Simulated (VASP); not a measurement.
# CmF2 (R-3m) in VASP: relaxation of shape and atoms at fixed volume with PBEsol

Aim: the relaxation of shape and atoms at fixed volume of CmF2 with PBEsol.

Everything below comes from runs of VASP 6.6.1. Logs are shortened: lines on timing, memory, paths and dates and some standing lists are left out, and cuts for length are marked.

## Step 1: The cell of the first run

It takes space group R-3m (No. 166, trigonal). The conventional cell has a = 4.108 Å, b = 4.108 Å, c = 10.086 Å, α = 90.00°, β = 90.00°, γ = 120.00°. Within 3.3 Å of Cm (site symmetry -3m) lie 8 F at 2.52 Å. Within 3.3 Å of F (site symmetry 3m) lie 4 Cm at 2.52 Å and 6 F at 2.91 Å.

## Step 2: Relaxation of shape and atoms at fixed volume, PBEsol, collinear spin (16.38 Å³/atom)

File INCAR:

```
SYSTEM = CmF2
ALGO = Normal
EDIFF = 1E-7
EDIFFG = -0.04
ENCUT = 600
GGA = PS
GGA_COMPAT = .False.
IBRION = 2
ISIF = 4
ISMEAR = 0
ISPIN = 2
LASPH = .True.
LCHARG = .False.
LMAXMIX = 6
LORBIT = 11
LREAL = .False.
LWAVE = .False.
MAGMOM = 6.67 0 0
NELM = 200
NELMIN = 4
NSW = 60
PREC = Accurate
SIGMA = 0.05
```

File KPOINTS:

```
k-points
0
Gamma
  6 6 6
  0 0 0
```

File POSCAR:

```
CmF2
1.0
    2.0539745301      1.1858627479      3.3620875236
   -2.0539745301      1.1858627479      3.3620875236
    0.0000000000     -2.3717254958      3.3620875237
Cm F
1 2
Direct
    0.0000000000      0.0000000000      0.0000000000
    0.2499711002      0.2499711002      0.2499711002
    0.7500288998      0.7500288998      0.7500288998
```

Potentials or basis: VASP PAW PBE potentials, release 64 (Cm, F).

On the command line:

```
$ cat potpaw_PBE.64/Cm/POTCAR potpaw_PBE.64/F/POTCAR > POTCAR
$ mpirun -np 1 vasp_std > vasp.out
```

OUTCAR:

```text
SYSTEM = CmF2
   EDIFF = 1E-7
   EDIFFG = -0.04
   ENCUT = 600
   GGA = PS
   IBRION = 2
   ISIF = 4
   ISMEAR = 0
   ISPIN = 2
   LASPH = .True.
   LORBIT = 11
   LREAL = .False.
   NELM = 200
   NELMIN = 4
   NSW = 60
   PREC = Accurate

 ion  position               nearest neighbor table
   1  0.000  0.000  0.000-   3 2.52   3 2.52   2 2.52   2 2.52   3 2.52   2 2.52   3 2.52   2 2.52

   2  0.250  0.250  0.250-   1 2.52   1 2.52   1 2.52   1 2.52
   3  0.750  0.750  0.750-   1 2.52   1 2.52   1 2.52   1 2.52

  LATTYP: Found a trigonal (rhomboedric) cell.
 ALAT       =     4.1144518886
 COS(alpha) =     0.5015792358

  Lattice vectors:

 A1 = (   2.0539745301,   1.1858627479,   3.3620875236)
 A2 = (  -2.0539745301,   1.1858627479,   3.3620875236)
 A3 = (   0.0000000000,  -2.3717254958,   3.3620875237)

Analysis of symmetry for initial positions (statically):
=====================================================================
 Subroutine PRICEL returns:
 Original cell was already a primitive cell.

 Routine SETGRP: Setting up the symmetry group for a
 trigonal (rhombohedral) supercell.

 Subroutine GETGRP returns: Found 12 space group operations
 (whereof 12 operations were pure point group operations)
 out of a pool of 12 trial point group operations.

The static configuration has the point symmetry D_3d.

Analysis of symmetry for dynamics (positions and initial velocities):
=====================================================================
 Subroutine PRICEL returns:
 Original cell was already a primitive cell.

 Routine SETGRP: Setting up the symmetry group for a
 trigonal (rhombohedral) supercell.

 Subroutine GETGRP returns: Found 12 space group operations
 (whereof 12 operations were pure point group operations)
 out of a pool of 12 trial point group operations.

The dynamic configuration has the point symmetry D_3d.

Analysis of structural, dynamic, and magnetic symmetry:
=====================================================================
 Subroutine PRICEL returns:
 Original cell was already a primitive cell.

 Routine SETGRP: Setting up the symmetry group for a
 trigonal (rhombohedral) supercell.

 Subroutine GETGRP returns: Found 12 space group operations
 (whereof 12 operations were pure point group operations)
 out of a pool of 12 trial point group operations.
[... 128 lines left out ...]
   GGA     = PS    functional components
   LHFCALC =     F    Hartree Fock is set to
   AEXX    =    0.0000 exact exchange contribution
   IVDW    =     0    specifies the selected vdW correction
   LEPSILON=     F    determine dielectric tensor
   LRPA    =     F    only Hartree local field effects (RPA)
 conjugate gradient relaxation of ions
 spin polarized calculation
 Gauss-broadening in eV      SIGMA  =   0.05
  energy-cutoff  :      600.00
  volume of cell :       49.13
 maximum number of plane-waves:      1660
 NGX is ok and might be reduce to    36
   NGX = 17   NGY = 17   NGZ = 17

 number of electron      32.0000004 magnetization       6.1888173

 Free energy of the ion-electron system (eV)
  ---------------------------------------------------
  ext. energy  EPLUGINS =         0.00000000
  ---------------------------------------------------
  free energy    TOTEN  =       -31.38118089 eV

  energy without entropy =      -31.37899646  energy(sigma->0) =      -31.38008867

 E-fermi :   8.7475     XC(G=0): -10.6576

 val. band max:        8.6881091258   @ k =   0.5000   0.5000  -0.0000
 cond. band min:       8.7552970609   @ k =   0.3333   0.3333   0.1667
 fundamental gap:      0.0671879352
 Fermi energy:         8.7475373007

 spin component 1

 k-point     1 :       0.0000    0.0000    0.0000
  band No.  band energies     occupation
      1     -44.0409      1.00000
      2     -18.1334      1.00000
      3     -17.6123      1.00000
      4     -14.0723      1.00000
      5     -14.0715      1.00000
      6     -14.0715      1.00000
[... 613 lines left out ...]
     22      11.3645      0.00000
     23      11.8917      0.00000

 [... further k-points ...]

 spin component 2

 k-point     1 :       0.0000    0.0000    0.0000
  band No.  band energies     occupation
      1     -40.6282      1.00000
      2     -18.1380      1.00000
      3     -17.6354      1.00000
      4     -11.6389      1.00000
      5     -11.6382      1.00000
      6     -11.6382      1.00000
[... 613 lines left out ...]
     22      12.2396      0.00000
     23      12.8054      0.00000

 [... further k-points ...]

------------------------ aborting loop because EDIFF is reached ----------------------------------------

  FORCE on cell =-STRESS in cart. coord.  units (eV):
  Direction    XX          YY          ZZ          XY          YZ          ZX
  --------------------------------------------------------------------------------------
  -------------------------------------------------------------------------------------
  Total       -1.3388699     -1.3388699     -1.4000338      0.0000000      0.0000000      0.0000000
  in kB      -43.6575342    -43.6575342    -45.6519523      0.0000000      0.0000000      0.0000000
  external PRESSURE =     -44.3223402 kB  Pullay stress =       0.0000000 kB

 VOLUME and BASIS-vectors are now :
 -----------------------------------------------------------------------------
  energy-cutoff  :      600.00
  volume of cell :       49.13
      direct lattice vectors                 reciprocal lattice vectors
     2.053974530  1.185862748  3.362087524     0.243430477  0.140544652  0.099144752
    -2.053974530  1.185862748  3.362087524    -0.243430477  0.140544652  0.099144752
     0.000000000 -2.371725496  3.362087524     0.000000000 -0.281089303  0.099144752

 POSITION                                       TOTAL-FORCE (eV/Angst)
 -----------------------------------------------------------------------------------
      0.00000      0.00000      0.00000         0.000000      0.000000      0.000000
      0.00000      0.00000      2.52127        -0.000000     -0.000000     -0.003139
      0.00000      0.00000      7.56499        -0.000000     -0.000000      0.003139
 -----------------------------------------------------------------------------------
    total drift:                               -0.000000      0.000000     -0.000000

  FREE ENERGIE OF THE ION-ELECTRON SYSTEM (eV)
  ---------------------------------------------------
  free  energy   TOTEN  =       -31.3811808873 eV

  energy  without entropy=      -31.3789964562  energy(sigma->0) =      -31.38008867

 reached required accuracy - stopping structural energy minimisation

 total charge

# of ion       s       p       d       f       tot
--------------------------------------------------
    1        2.110   6.290   0.374   7.408  16.183
    2        1.734   4.336   0.000   0.000   6.070
    3        1.734   4.336   0.000   0.000   6.070
--------------------------------------------------
tot          5.577  14.962   0.374   7.408  28.322

 magnetization (x)

# of ion       s       p       d       f       tot
--------------------------------------------------
    1        0.007  -0.132  -0.029   6.406   6.253
    2       -0.000  -0.014   0.000   0.000  -0.014
    3       -0.000  -0.014   0.000   0.000  -0.014
--------------------------------------------------
tot          0.007  -0.159  -0.029   6.406   6.225
```

CONTCAR:

```text
CmF2
   1.00000000000000
     2.0539745301000001    1.1858627478999999    3.3620875236000001
    -2.0539745301000001    1.1858627478999999    3.3620875236000001
     0.0000000000000000   -2.3717254957999998    3.3620875237000001
  Cm              F
     1     2
Direct
     0.0000000000000000    0.0000000000000000    0.0000000000000000
     0.2499711001999998    0.2499711001999998    0.2499711001999998
     0.7500288998000002    0.7500288998000002    0.7500288998000002

  0.00000000E+00  0.00000000E+00  0.00000000E+00
  0.00000000E+00  0.00000000E+00  0.00000000E+00
  0.00000000E+00  0.00000000E+00  0.00000000E+00
```

Run time: 4.4 min. Hardware: 1 thread of Intel Xeon 8259CL, shared host; peak memory 0.31 GiB.

What came out:

```yaml
Free_energy: -31.3812 eV
Pressure_after_relaxing: -4.4 GPa
Largest_force_after_relaxing: 0.003 eV/Å
Net_moment: 6.19 μB per cell
Site_moments: Cm +6.25; F -0.01 μB
Valence_electrons_inside_the_program's_atomic_spheres: Cm 16.18; F 6.07
```

Forces on the atoms (eV/Å):
```
Cm   0.000  0.000  0.000
F    0.000  0.000 -0.003
F    0.000  0.000  0.003
```

Final structure:
```
CELL_PARAMETERS angstrom
2.05397 1.18586 3.36209
-2.05397 1.18586 3.36209
0.00000 -2.37173 3.36209
ATOMIC_POSITIONS crystal
Cm 0.00000 0.00000 0.00000
F 0.24997 0.24997 0.24997
F 0.75003 0.75003 0.75003
```

Caveat: the magnetic or orbital state may not be the lowest; the relaxation stopped at its first step, so nothing moved; the PAW data sets were made with another functional, which shifts forces and pressure a little; spin-orbit coupling is left out, which moves the levels of the heavy elements. With open d or f shells a metallic result of PBEsol can be an artefact of self-interaction; +U or a hybrid may open a gap.
